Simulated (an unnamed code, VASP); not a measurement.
Ag in VASP and in the unnamed code

```
CELL_PARAMETERS angstrom
2.87095 0.00000 0.00000
-1.43548 2.48632 0.00000
0.00000 0.00000 9.05792
ATOMIC_POSITIONS crystal
Ag 0.33333 0.66667 0.25000
Ag 0.66667 0.33333 0.75000
Ag 0.00000 0.00000 0.00000
Ag 0.00000 0.00000 0.50000
```

Change from the starting cell: strain +0.000 along x and y, -0.030 along z, atoms carried along.

Alike in both runs: task single point; functional PBEsol; k mesh 18 × 18 × 6; occupations gaussian, width 0.15 eV; no spin polarisation.

|  | VASP | unnamed code |
| --- | --- | --- |
| version | VASP 6.6.1 | unnamed code |
| potentials or method | VASP PAW PBE potentials, release 64 (Ag) | scalar-relativistic, plane waves, PAW |
| plane-wave cutoff (eV) | 520 | 420 |
| valence electrons in the cell | 44 | 76 |

|  | VASP | unnamed code | unnamed code less VASP |
| --- | --- | --- | --- |
| gap on the k mesh at the Fermi level (eV) | none | none | - |
| pressure (GPa) | 4.0 | 4.2 | +0.24 |
| traceless stress, the component that is largest in VASP (GPa) | 2.90 | 2.93 | +0.027 |

VASP's potentials were made for PBE, not for PBEsol. A gap of «none» marks a metal or a gap that the smearing closes. VASP's potentials hold 44 valence electrons a cell and the unnamed code's 76, so a difference there can come from the potentials and not from the codes.

How long it took:

- unnamed code: 4.2 s of wall time on 2 threads of an Intel Xeon 6975P-C (Granite Rapids), started by `dft run input.yaml --threads 2 --pin off --max-ram 5120MiB --backend cpu --events-out ev --progress --plain --runs-dir out`.

Each time is that of a single run on a shared host, so it is rough. A run may also have computed things that aren't shown. The unnamed code was a development build. These times show the scale of the cost.
